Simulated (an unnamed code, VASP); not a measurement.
One calculation of CuO, two programs

```xyz
4
Lattice="2.0483 -2.0441 0.0433 2.0483 2.0441 0.0433 -0.1122 0.0000 5.0910" Properties=species:S:1:pos:R:3 pbc="T T T"
Cu    0.9680   -1.0221    2.5671
Cu    1.0242    1.0221    0.0216
O     2.0202   -0.0010    1.3160
O     1.9641    0.0010    3.8615
```

Alike in both runs: functional PBEsol; k mesh 14 × 14 × 8; occupations gaussian, width 0.1 eV; no spin polarisation.

The unnamed code relaxed the structure, and its values are those at the end. VASP's run is a single point on that final structure, the one shown.

```csv
,VASP,unnamed code
version,VASP 6.6.1,unnamed code
potentials or method,"VASP PAW PBE potentials, release 64 (Cu, O)","scalar-relativistic, plane waves, PAW"
plane-wave cutoff (eV),520,420
valence electrons in the cell,34,50
```

|  | VASP | unnamed code | unnamed code less VASP |
| --- | --- | --- | --- |
| gap on the k mesh at the Fermi level (eV) | none | none | - |
| pressure (GPa) | 0.8 | 0.0 | -0.76 |

VASP's potentials were made for PBE, not for PBEsol. A gap of «none» marks a metal or a gap that the smearing closes. VASP's potentials hold 34 valence electrons a cell and the unnamed code's 50, so a difference there can come from the potentials and not from the codes.

Run times:

- unnamed code: 9.1 min of wall time on 1 thread of an AMD EPYC 7R43 (Zen 3), started by `dft run input.yaml --threads 1 --pin off --max-ram 2560MiB --backend cpu --events-out ev --progress --plain --runs-dir out`.

Each run was timed once on a shared host, so it is rough. The unnamed code's time covers its whole relaxation, of 12 steps. The unnamed code was a development build. These times show the scale of the cost.
